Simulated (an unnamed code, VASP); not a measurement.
**One calculation of CdSe, two programs**

```
Cd Se
1.0
     3.93730    0.00000    0.00000
    -1.96865    3.40980    0.00000
     0.00000    0.00000    6.52280
Cd Se
2 2
Cartesian
  0.0000 0.0000 0.0000
  0.0000 0.0000 3.2614
  0.0000 2.2732 1.6307
  1.9686 1.1366 4.8921
```

Alike in both runs: task single point; functional r2SCAN; k mesh 6 × 6 × 4; occupations fermi-dirac, width 0.02 eV; no spin polarisation.

```csv
,VASP,unnamed code
version,VASP 6.6.1,unnamed code
potentials or method,"VASP PAW PBE potentials, release 64 (Cd, Se)","plane waves, PAW"
plane-wave cutoff (eV),520,500
valence electrons in the cell,36,72
```

```csv
,VASP,unnamed code,unnamed code less VASP
pressure (GPa),5.4,4.9,-0.50
"traceless stress, the component that is largest in VASP (GPa)",0.29,0.30,+0.005
```

VASP's potentials were made for PBE, not for r2SCAN. VASP's potentials hold 36 valence electrons a cell and the unnamed code's 72, so a difference there can come from the potentials and not from the codes.

Cost of the runs:

|  | VASP | unnamed code |
| --- | --- | --- |
| wall time | not given | 4.2 s |
| run on | 1 core | 2 threads |
| processor | AMD EPYC 9R14 (Zen 4) | Arm Neoverse V2 |
| launch command | `mpirun -np 1 vasp_std > vasp.out` | `dft run input.yaml --threads 2 --pin off --max-ram 2764MiB --backend cpu --events-out ev --progress --plain --runs-dir out` |

Each run was timed once on a shared host, so it is rough. A run may also have computed things that aren't shown. The unnamed code was a development build.
